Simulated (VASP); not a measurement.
A run of VASP 6.6.1 is set up as follows.

The input INCAR:

```
  ALGO = Normal
  EDIFF = 1E-7
  EDIFFG = -0.001
  ENCUT = 500
  GGA = PE
  GGA_COMPAT = False
  IBRION = 2
  ISIF = 3
  ISMEAR = -1
  LASPH = True
  LCHARG = False
  LREAL = False
  LWAVE = False
  NELM = 120
  NELMIN = 4
  NSW = 80
  PREC = Accurate
  SIGMA = 0.15
```

Contents of KPOINTS:

```
k-points
0
Gamma
  18 18 18
```

File POSCAR:

```
Nb
1.0
   -1.6555580245      1.6555580245      1.6555580245
    1.6555580245     -1.6555580245      1.6555580245
    1.6555580245      1.6555580245     -1.6555580245
Nb
1
Direct
    0.0000000000      0.0000000000      0.0000000000
```

Potentials or basis: VASP PAW PBE potentials, release 64 (Nb_sv).

Launch:

```console
$ cat potpaw_PBE.64/Nb_sv/POTCAR > POTCAR
$ mpirun -np 1 vasp_std > vasp.out
```

**Question.** Predict the band gap on the k mesh.

**Answer.** Zero (an odd number of electrons rules out a gap without spin polarisation).

Final structure:
```cif
data_structure
_symmetry_space_group_name_H-M 'P 1'
_symmetry_Int_Tables_number 1
_cell_length_a 2.8675
_cell_length_b 2.8675
_cell_length_c 2.8675
_cell_angle_alpha 109.471
_cell_angle_beta 109.471
_cell_angle_gamma 109.471
_cell_volume 18.15
loop_
_atom_site_label
_atom_site_type_symbol
_atom_site_fract_x
_atom_site_fract_y
_atom_site_fract_z
_atom_site_occupancy
Nb1 Nb 0.00000 0.00000 0.00000 1
```

Cost: the PBE cell relaxation behind this took 44 s (wall time) on one MPI rank of Intel Xeon 8481C. The host was shared, so the time is rough.
